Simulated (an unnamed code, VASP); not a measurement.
## BaMgTeS in VASP and in the unnamed code

INCAR

```
PREC = Accurate
ENCUT = 600
EDIFF = 1E-6
ISMEAR = -1
SIGMA = 0.1
LREAL = False
LASPH = True
NELM = 120
ALGO = Normal
ISIF = 2
LWAVE = False
LCHARG = False
GGA = PE
NBANDS = 34
GGA_COMPAT = False
```

Contents of KPOINTS:

```
Automatic mesh
0
Gamma
  6 6 4
```

POSCAR

```
BaMgTeS
1.0
    4.4126620000      0.0000000000      0.0000000000
    2.2063310000     -7.1582830000      0.0000000000
    0.0000000000      0.0000000000     -6.8135140000
Ba Mg S Te
2 2 2 2
Direct
    0.3920500000      0.2159000000      0.7500000000
    0.6079500000      0.7841000000      0.2500000000
    0.0977800000      0.8044400000      0.7500000000
    0.9022200000      0.1955600000      0.2500000000
    0.6939400000      0.6121200000      0.7500000000
    0.3060600000      0.3878800000      0.2500000000
    0.0000000000      0.0000000000      0.0000000000
    0.0000000000      0.0000000000      0.5000000000
```

Input for the unnamed code:

```yaml
crystal:
  lattice:
    - [4.412662, 0.0, 0.0]
    - [2.206331, -7.158283, 0.0]
    - [0.0, 0.0, -6.813514]
  atoms:
    - { symbol: Ba, position: [0.39205, 0.2159, 0.75] }
    - { symbol: Ba, position: [0.60795, 0.7841, 0.25] }
    - { symbol: Mg, position: [0.09778, 0.80444, 0.75] }
    - { symbol: Mg, position: [0.90222, 0.19556, 0.25] }
    - { symbol: S, position: [0.69394, 0.61212, 0.75] }
    - { symbol: S, position: [0.30606, 0.38788, 0.25] }
    - { symbol: Te, position: [0.0, 0.0, 0.0] }
    - { symbol: Te, position: [0.0, 0.0, 0.5] }
  symmetry: { tolerance: 0.0003 }
kpoints:
  mp_grid: { grid: [6, 6, 4], shift: [0, 0, 0] }
  band_path:
    path:
      - [0.0, 0.0, 0.0]
      - [0.0, -0.5, 0.0]
      - [0.4525, -0.27375, 0.0]
      - [0.5475, 0.27375, 0.0]
      - [0.0, 0.0, 0.0]
      - [0.0, 0.0, -0.5]
      - [0.5475, 0.27375, -0.5]
      - [0.4525, -0.27375, -0.5]
      - [0.0, -0.5, -0.5]
      - [0.0, -0.5, 0.0]
      - [0.0, 0.0, 0.0]
    npoints: 6
magnetization:
  spin_polarized: false
scf:
  occupations: { method: fermi_dirac }
  lower_state_search: "off"
  max_iter: 200
hamiltonian:
  pseudopotentials: { kind: paw }
  xc: pbe
basis:
  ecutwfc: 420
  fft_grid_basis: typed
output:
  forces: true
  stress: true
  eigenvalues: true
  bader: true
  populations: true
  elf: true
  write_potential: true
  volumetric_format: npy
  dos:
    e_range: [-12, 8]
    de: 0.05
    projected: { site_lists: { Ba: [Ba], Mg: [Mg], S: [S], Te: [Te] } }
checkpoint:
  read: saved_state
```

Alike in both runs: task single point; functional PBE; k mesh 6 × 6 × 4; no spin polarisation.

```csv
,VASP,unnamed code
version,VASP 6.6.1,unnamed code
potentials or method,"VASP PAW PBE potentials, release 64 (Ba_sv, Mg, S, Te), cutoff 600 eV",PAW plane waves
occupations,"fermi-dirac, width 0.1 eV",fermi-dirac
valence electrons in the cell,48,84
```

|  | VASP | unnamed code | unnamed code less VASP |
| --- | --- | --- | --- |
| pressure (GPa) | 20.1 | 19.4 | -0.68 |
| traceless stress, the component that is largest in VASP (GPa) | 14.95 | 14.85 | -0.093 |
| rms of the force components (eV/Å) | 2.733 | 2.704 | -0.0289 |

Atom by atom the forces differ by 0.040 eV/Å (rms over components). VASP's potentials hold 48 valence electrons a cell and the unnamed code's 84, so a difference there can come from the potentials and not from the codes.

Spin-orbit coupling is off throughout.
